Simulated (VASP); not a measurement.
# Pd in VASP: single point with RPBE

Aim: the single point of Pd with RPBE.

All numbers are computed with VASP 6.6.1; they aren't measurements. Logs are shortened: lines on timing, memory, paths and dates and some standing lists are left out, and cuts for length are marked.

## (1) The cell of the first run

The cell holds a single atom in a box, 1 atom: a = 14.000 Å, b = 14.400 Å, c = 14.800 Å, α = 90.00°, β = 90.00°, γ = 90.00°.

## (2) Single point, RPBE, collinear spin, zero start

Input file INCAR:

```
SYSTEM = Pd
  ALGO = Normal
  EDIFF = 1E-6
  ENCUT = 400
  GGA = RP
  GGA_COMPAT = .False.
  ISIF = 2
  ISMEAR = -1
  ISPIN = 2
  ISYM = 0
  LASPH = .True.
  LCHARG = .False.
  LMAXMIX = 4
  LORBIT = 11
  LREAL = .False.
  LWAVE = .False.
  MAGMOM = 0.01
  NBANDS = 15
  NELM = 200
  PREC = Accurate
  SIGMA = 0.01
```

Input file KPOINTS:

```
k-points
0
Gamma
  1 1 1
  0 0 0
```

Input file POSCAR:

```
Pd
1.0
   14.0000000000      0.0000000000      0.0000000000
    0.0000000000     14.4000000000      0.0000000000
    0.0000000000      0.0000000000     14.8000000000
Pd
1
Direct
    0.5000000000      0.5000000000      0.5000000000
```

Potentials or basis: VASP PAW PBE potentials, release 64 (Pd).

On the command line:

```console
$ cat potpaw_PBE.64/Pd/POTCAR > POTCAR
$ mpirun -np 1 vasp_gam > vasp.out
```

OUTCAR:

```text
SYSTEM = Pd
   EDIFF = 1E-6
   ENCUT = 400
   GGA = RP
   ISIF = 2
   ISMEAR = -1
   ISPIN = 2
   ISYM = 0
   LASPH = .True.
   LORBIT = 11
   LREAL = .False.
   NELM = 200
   PREC = Accurate

 ion  position               nearest neighbor table
   1  0.500  0.500  0.500-

IMPORTANT INFORMATION: All symmetrisations will be switched off!
NOSYMM: (Re-)initialisation of all symmetry stuff for point group C_1.

----------------------------------------------------------------------------------------

                                     Primitive cell

  volume of cell :    2983.6800

  direct lattice vectors                    reciprocal lattice vectors
    14.000000000  0.000000000  0.000000000     0.071428571  0.000000000  0.000000000
     0.000000000 14.400000000  0.000000000     0.000000000  0.069444444  0.000000000
     0.000000000  0.000000000 14.800000000     0.000000000  0.000000000  0.067567568

  length of vectors
    14.000000000 14.400000000 14.800000000     0.071428571  0.069444444  0.067567568

  position of ions in fractional coordinates (direct lattice)
     0.500000000  0.500000000  0.500000000

  ion indices of the primitive-cell ions
   primitive index   ion index
                 1           1

----------------------------------------------------------------------------------------

 KPOINTS: k-points

Automatic generation of k-mesh.
 Grid dimensions read from file:
 generate k-points for:    1    1    1

 Generating k-lattice:

  Cartesian coordinates                     Fractional coordinates (reciprocal lattice)
     0.071428571  0.000000000  0.000000000     1.000000000  0.000000000  0.000000000
     0.000000000  0.069444444  0.000000000     0.000000000  1.000000000  0.000000000
     0.000000000  0.000000000  0.067567568     0.000000000  0.000000000  1.000000000

  Length of vectors
     0.071428571  0.069444444  0.067567568

  Shift w.r.t. Gamma in fractional coordinates (k-lattice)
     0.000000000  0.000000000  0.000000000

 Subroutine IBZKPT returns following result:
 ===========================================

 Found      1 irreducible k-points:

 Following reciprocal coordinates:
            Coordinates               Weight
  0.000000  0.000000  0.000000      1.000000
   k-points           NKPTS =      1   k-points in BZ     NKDIM =      1   number of bands    NBANDS=     15
[... 35 lines left out ...]
   IMIX   =      4    mixing-type and parameters
     AMIX     =   0.40;   BMIX     =  1.00
     AMIX_MAG =   1.60;   BMIX_MAG =  1.00
  volume/ion in A,a.u.               =    2983.68     20134.87
  Fermi-wavevector in a.u.,A,eV,Ry     =   0.244995  0.462974  0.816657  0.060023
  Thomas-Fermi vector in A             =   1.055438
   LORBIT       =     11    0 simple, 1 ext, 2 COOP (PROOUT), +10 PAW based schemes
   GGA     = RP    functional components
   LHFCALC =     F    Hartree Fock is set to
   AEXX    =    0.0000 exact exchange contribution
   IVDW    =     0    specifies the selected vdW correction
   LEPSILON=     F    determine dielectric tensor
   LRPA    =     F    only Hartree local field effects (RPA)
 spin polarized calculation
  energy-cutoff  :      400.00
  volume of cell :     2983.68
 maximum number of plane-waves:     27122
 NGX is ok and might be reduce to    90

 number of electron      10.0000000 magnetization       0.0000029

 number of electron      10.0000000 magnetization      -0.0000023

 Free energy of the ion-electron system (eV)
  ---------------------------------------------------
  ext. energy  EPLUGINS =         0.00000000
  ---------------------------------------------------
  free energy    TOTEN  =        -1.50254458 eV

  energy without entropy =       -1.50254458  energy(sigma->0) =       -1.50254458

 E-fermi :  -3.6014     XC(G=0):  -0.3454

 val. band max:       -3.8679752636   @ k =   0.0000   0.0000   0.0000
 cond. band min:      -3.1903726323   @ k =   0.0000   0.0000   0.0000
 fundamental gap:      0.6776026313
 Fermi energy:        -3.6013943779

 spin component 1

 k-point     1 :       0.0000    0.0000    0.0000
  band No.  band energies     occupation
      1      -3.8691      1.00000
      2      -3.8690      1.00000
      3      -3.8687      1.00000
      4      -3.8680      1.00000
      5      -3.8680      1.00000
      6      -3.1904      0.00000
      7      -0.2948      0.00000
      8      -0.2901      0.00000
      9      -0.2848      0.00000
     10      -0.0091      0.00000
     11       0.6235      0.00000
     12       0.6708      0.00000
     13       0.7908      0.00000
     14       0.8506      0.00000
     15       0.8836      0.00000
 Fermi energy:        -3.6013943779

 spin component 2

 k-point     1 :       0.0000    0.0000    0.0000
  band No.  band energies     occupation
      1      -3.8691      1.00000
      2      -3.8691      1.00000
      3      -3.8684      1.00000
      4      -3.8681      1.00000
      5      -3.8680      1.00000
      6      -3.1904      0.00000
      7      -0.2951      0.00000
      8      -0.2906      0.00000
      9      -0.2847      0.00000
     10      -0.0085      0.00000
     11       0.6256      0.00000
     12       0.6725      0.00000
     13       0.7912      0.00000
     14       0.8506      0.00000
     15       0.8815      0.00000

------------------------ aborting loop because EDIFF is reached ----------------------------------------

  FORCE on cell =-STRESS in cart. coord.  units (eV):
  Direction    XX          YY          ZZ          XY          YZ          ZX
  --------------------------------------------------------------------------------------
  -------------------------------------------------------------------------------------
  Total       -0.0689446     -0.0695672     -0.0693630      0.0000144      0.0000040      0.0000176
  in kB       -0.0370219     -0.0373562     -0.0372466      0.0000078      0.0000021      0.0000094
  external PRESSURE =      -0.0372082 kB  Pullay stress =       0.0000000 kB

 VOLUME and BASIS-vectors are now :
 -----------------------------------------------------------------------------
  energy-cutoff  :      400.00
  volume of cell :     2983.68
      direct lattice vectors                 reciprocal lattice vectors
    14.000000000  0.000000000  0.000000000     0.071428571  0.000000000  0.000000000
     0.000000000 14.400000000  0.000000000     0.000000000  0.069444444  0.000000000
     0.000000000  0.000000000 14.800000000     0.000000000  0.000000000  0.067567568

 POSITION                                       TOTAL-FORCE (eV/Angst)
 -----------------------------------------------------------------------------------
      7.00000      7.20000      7.40000        -0.000000      0.000000      0.000001
 -----------------------------------------------------------------------------------
    total drift:                               -0.000000      0.000000      0.000001

  FREE ENERGIE OF THE ION-ELECTRON SYSTEM (eV)
  ---------------------------------------------------
  free  energy   TOTEN  =        -1.5025445814 eV

  energy  without entropy=       -1.5025445814  energy(sigma->0) =       -1.50254458

 total charge

# of ion       s       p       d       tot
------------------------------------------
    1        0.000   0.000   9.176   9.176

 magnetization (x)

# of ion       s       p       d       tot
------------------------------------------
    1       -0.000  -0.000   0.000   0.000
```

stdout:

```text
POSCAR found type information on POSCAR Pd
 POSCAR found :  1 types and       1 ions
 scaLAPACK will be used
 -----------------------------------------------------------------------------
|                                                                             |
|                                                                             |
|     You enforced a specific xc type in the INCAR file but a different       |
|     I HOPE YOU KNOW WHAT YOU ARE DOING!                                     |
|                                                                             |
 -----------------------------------------------------------------------------

 LDA part: xc-table for (Slater+PW92), standard interpolation
 POSCAR, INCAR and KPOINTS ok, starting setup
 FFT: planning ... GRIDC
 FFT: planning ... GRID_SOFT
 FFT: planning ... GRID
 WAVECAR not read
 entering main loop
```

Run time: 5.7 min. Hardware: 1 thread of Intel Xeon 8259CL, shared host; peak memory 1.9 GiB.

Results:

* Free energy: -1.5025 eV
* Pressure: 0.0 GPa
* Band gap on the k mesh: 0.68 eV
* Net moment: 0.00 μB per cell
* Valence electrons inside the program's atomic spheres: Pd 9.18

Caveat: the PAW data sets were made with another functional, which shifts forces and pressure a little.
